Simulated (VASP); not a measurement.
MgO: single point with PBE

The system is MgO, a slab with vacuum.

```
Mg O
1.0
     3.00834    0.00000    0.00000
     0.00000    3.00834    0.00000
     0.00000    0.00000   27.22866
Mg O
4 4
Direct
  0.00000 0.00000 0.22059
  0.50000 0.50000 0.29766
  0.00000 0.00000 0.37596
  0.50000 0.50000 0.45425
  0.50000 0.50000 0.21878
  0.00000 0.00000 0.29796
  0.50000 0.50000 0.37594
  0.00000 0.00000 0.45408
```

- Program: VASP 6.6.1
- Task: single point
- Functional: PBE
- Potentials or basis: VASP PAW PBE potentials, release 64 (Mg, O)
- Cutoff: 520 eV
- k mesh: 18 × 18 × 1
- Occupations: methfessel-paxton, width 0.1 eV
- Spin: no spin polarisation

The largest force is 0.521 eV/Å and the band gap on the k mesh is 3.24 eV.

Forces on the atoms (eV/Å):
```
Mg   0.000  0.000  0.026
Mg   0.000  0.000  0.003
Mg   0.000  0.000  0.003
Mg   0.000  0.000 -0.521
O    0.000  0.000  0.002
O    0.000  0.000  0.001
O    0.000  0.000  0.007
O    0.000  0.000  0.479
```

Levels at points of the mesh, in eV from the valence-band top:
```csv
k point,band 12,band 13,band 14,band 15,band 16,band 17,band 18,band 19,band 20,band 21
"(0.00, 0.00, 0.00)",-0.53,-0.25,-0.25,0.00,0.00,3.24,3.74,4.89,5.41,5.46
"(0.50, 0.00, 0.00)",-0.62,-0.56,-0.56,-0.43,-0.20,6.32,6.82,7.42,7.77,8.47
"(0.50, 0.50, 0.00)",-1.52,-1.52,-1.48,-0.73,-0.50,8.03,8.37,9.49,9.49,10.27
```

Wall time 9.1 min on 1 thread of Oxide Virtual Turin-like Processor, with other jobs on the host, peak memory 0.48 GiB.
